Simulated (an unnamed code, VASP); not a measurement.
# Rh: VASP beside the unnamed code

Contents of POSCAR:

```
Rh
1.0
    0.0000000000      1.9008071574      1.9008071574
    1.9008071574      0.0000000000      1.9008071574
    1.9008071574      1.9008071574      0.0000000000
Rh
1
Direct
    0.0000000000      0.0000000000      0.0000000000
```

INCAR.step1

```
PREC = Accurate ; ENCUT = 680
ISMEAR = -1 ; SIGMA = 0.01
LREAL = F ; LASPH = T
NELM = 120 ; NBANDS = 14
GGA = PE ; ALGO = Normal
EDIFF = 1E-5 ; LWAVE = T
LCHARG = F ; GGA_COMPAT = F
```

File INCAR.step2:

```
PREC = Accurate ; ENCUT = 680
EDIFF = 1E-6 ; ISMEAR = -1
SIGMA = 0.01 ; LREAL = F
LASPH = T ; NELM = 120
ALGO = Normal ; ISIF = 2
LWAVE = F ; LCHARG = F
METAGGA = R2SCAN ; LMIXTAU = T
NBANDS = 14 ; ISTART = 1
GGA_COMPAT = F
```

KPOINTS

```
Automatic mesh
0
Gamma
  14 14 14
```

Input for the unnamed code:

```yaml
crystal:
  lattice:
    - [0.0, 1.9008071574, 1.9008071574]
    - [1.9008071574, 0.0, 1.9008071574]
    - [1.9008071574, 1.9008071574, 0.0]
  atoms:
    - { symbol: Rh, position: [0.0, 0.0, 0.0] }
hamiltonian:
  xc: r2scan
  pseudopotentials:
    kind: paw
    paw:
      Rh: "pseudopotentials/Rh.paw"
basis:
  ecutwfc: 500
  fft_grid_basis: typed
kpoints:
  mp_grid: { grid: [14, 14, 14], shift: [0, 0, 0] }
magnetization:
  spin_polarized: false
scf:
  occupations: { method: fermi_dirac, width: 0.01 }
  lower_state_search: "off"
output:
  stress: true
```

Alike in both runs: task single point; functional r2SCAN; k mesh 14 × 14 × 14; occupations fermi-dirac, width 0.01 eV; no spin polarisation.

|  | VASP | unnamed code |
| --- | --- | --- |
| version | VASP 6.6.1 | unnamed code |
| potentials or method | VASP PAW PBE potentials, release 64 (Rh_sv_GW) | plane waves (500 eV) with PAW, scalar-relativistic |
| plane-wave cutoff (eV) | 680 | 500 |
| valence electrons in the cell | 17 | 17 |

VASP gave:

```
pressure (GPa) : -0.3
```

Problem. What did the unnamed code give for the same quantities?

Solution. Pressure (GPa): -0.4.

VASP's potentials were made for PBE, not for r2SCAN. The functional is the same, so the differences come from potentials, cutoffs and numerics.

Time and hardware:

|  | VASP | unnamed code |
| --- | --- | --- |
| wall time | not given | 1.6 s |
| run on | 1 core | 2 threads |
| processor | AMD EPYC 7571 | Arm Neoverse V1 |
| launch command | `mpirun -np 1 vasp_std > vasp.out` | `dft run input.yaml --threads 2 --pin off --max-ram 5120MiB --backend cpu --events-out ev --progress --plain --runs-dir out` |

Each time is that of a single run on a host shared with other jobs, which can slow it. A time includes anything else that the run computed. The unnamed code was a development build. These times show the scale of the cost.
